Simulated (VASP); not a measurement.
# BAs: single point with PBEsol+D4

System: BAs, a slab with vacuum.

```
B As
1.0
     3.30309    0.00000    0.00000
    -1.65154    2.86056    0.00000
     0.00000    0.00000   21.56000
B As
1 1
Cartesian
  0.0000 1.9070 14.2726
  1.6515 0.9535 14.2543
```

```yaml
Program: VASP 6.6.1
Task: single point
Functional: PBEsol
Dispersion: D4
Potentials_or_basis: VASP PAW PBE potentials, release 64 (B, As)
Cutoff: 420 eV
k_mesh: 12 × 12 × 1
Occupations: gaussian, width 0.04 eV
Spin: no spin polarisation
```

| Quantity | Value |
| --- | --- |
| Largest force | 0.019 eV/Å |
| Band gap on the k mesh | 0.69 eV |
| Dispersion energy per atom | -0.078 eV |

Forces on the atoms (eV/Å):
```
B    0.000  0.000 -0.019
As   0.000  0.000  0.019
```

Levels at points of the mesh, in eV from the valence-band top:
```
           k point  band 2  band 3  band 4  band 5  band 6  band 7
(0.00, 0.00, 0.00)   -4.26   -1.44   -1.44    3.61    4.67    4.70
(0.50, 0.00, 0.00)   -8.48   -3.68   -1.15    1.40    2.75    7.63
```

Run time: 49 s on 1 thread of Intel(R) Xeon(R) Processor (Emerald Rapids), on a shared host, peak memory 0.27 GiB.

Caveat: semilocal functionals underestimate gaps, and a narrow one can read as zero; the PAW data sets were made with another functional, which shifts forces and pressure a little.
